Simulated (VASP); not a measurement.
Here is a VASP 6.6.1 calculation.

The input INCAR:

```
  PREC = Accurate
  ENCUT = 520
  EDIFF = 1E-6
  ISMEAR = -1
  SIGMA = 0.01
  LREAL = Auto
  LASPH = T
  NELM = 120
  ALGO = Normal
  ISIF = 2
  LWAVE = F
  LCHARG = F
  GGA = PE
  NBANDS = 82
  GGA_COMPAT = F
```

Contents of KPOINTS:

```
regular mesh
0
Gamma
  1 1 1
```

File POSCAR:

```
MgAl15N15
1.0
    6.2595139102      0.0000000601      0.0000000000
   -3.1297570100      5.4208980298      0.0000000000
    0.0000000000      0.0000000000     10.0348065900
Al Mg N
15 1 15
Direct
    0.3321382477      0.1680918835      0.2309008138
    0.3338809634      0.1663734608      0.7532085433
    0.1655162383      0.3347198212      0.9918324551
    0.3353850280      0.6693034110      0.2472109239
    0.1679041764      0.8289966826      0.4997076747
    0.3347911917      0.6670208984      0.7512048306
    0.1655981595      0.8316390326      0.9978039063
    0.8309096991      0.1648422919      0.2472100909
    0.6712561937      0.3323567429      0.4997219272
    0.8332260053      0.1654530953      0.7512005053
    0.6686063360      0.3346425003      0.9977979205
    0.8323461086      0.6678855028      0.2481869817
    0.6642769814      0.8359571205      0.4976501571
    0.8330726520      0.6671776389      0.7465467863
    0.6669978489      0.8332363238      0.9986040084
    0.1710213257      0.3291657360      0.5005930377
    0.1652546749      0.3349712089      0.1889368776
    0.3351902204      0.1650514282      0.9472297483
    0.1676676473      0.3325800513      0.7155883738
    0.3431055298      0.6852738298      0.4360949247
    0.1645154342      0.8336322696      0.1905346126
    0.3346019818      0.6706336643      0.9442828880
    0.1688469755      0.8353106711      0.6913776046
    0.8148631298      0.1570904294      0.4360859768
    0.6665987993      0.3357202947      0.1905216796
    0.8296086385      0.1656309085      0.9442793923
    0.6649470684      0.3314064091      0.6913784703
    0.8321854847      0.6680587912      0.4425343384
    0.6679560593      0.8322665363      0.1896844920
    0.8342974303      0.6659494885      0.9395898299
    0.6665244616      0.8337265367      0.6915805886
```

Potentials or basis: VASP PAW PBE potentials, release 64 (Al, Mg, N).

The run is started by

```console
$ cat potpaw_PBE.64/Al/POTCAR potpaw_PBE.64/Mg/POTCAR potpaw_PBE.64/N/POTCAR > POTCAR
$ mpirun -np 1 vasp_gam > vasp.out
```

Q: Predict the band gap on the k mesh.

A: 3.75 eV.

Q: Estimate the pressure.

A: 2.3 GPa.

Q: What does it give for the largest force?

A: 0.017 eV/Å.

Stress tensor (GPa, compression positive):
```
 6.13  0.34  0.17
 0.34  6.53 -0.10
 0.17 -0.10 -5.73
```

Caveat: the k points lie up to 1.16 Å⁻¹ apart.

The PBE single point behind this (31 atoms in its input) took 79 s of wall time on one MPI rank of Intel Xeon Platinum 8259CL (Skylake/Cascade Lake). The host was shared with other jobs.
